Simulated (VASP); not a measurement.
Cd2SeS (an interface model), 16 atoms in the cell. The cell holds layers of an interface, 16 atoms: a = 4.290 Å, b = 6.992 Å, c = 14.869 Å, α = 90.00°, β = 90.00°, γ = 90.00°. 

| Quantity | Value |
| --- | --- |
| Program | VASP 6.6.1 |
| Task | single point |
| Functional | PBE |
| Potentials or basis | VASP PAW PBE potentials, release 64 (Cd, S, Se) |
| Cutoff | 400 eV |
| k mesh | 6 × 4 × 2 |
| Occupations | gaussian, width 0.05 eV |
| Spin | no spin polarisation |
| Dipole correction | no |
| Further INCAR settings | ALGO = Normal; EDIFF = 1e-06; NBANDS = 86 |

Potentials or basis: VASP PAW PBE potentials, release 64 (Cd, S, Se).

Command:

```bash
$ cat potpaw_PBE.64/Cd/POTCAR potpaw_PBE.64/S/POTCAR potpaw_PBE.64/Se/POTCAR > POTCAR
$ mpirun -np 1 vasp_std > vasp.out
```

Hardware: 1 thread of AMD EPYC 7R13 Processor (Zen 3) (shared host).

Q: How long does it take, and how much memory?

A: Run time: 11 min on 1 thread of AMD EPYC 7R13 Processor (Zen 3), on a shared host, peak memory 0.62 GiB. Counts: scf iterations 16, k points 24.
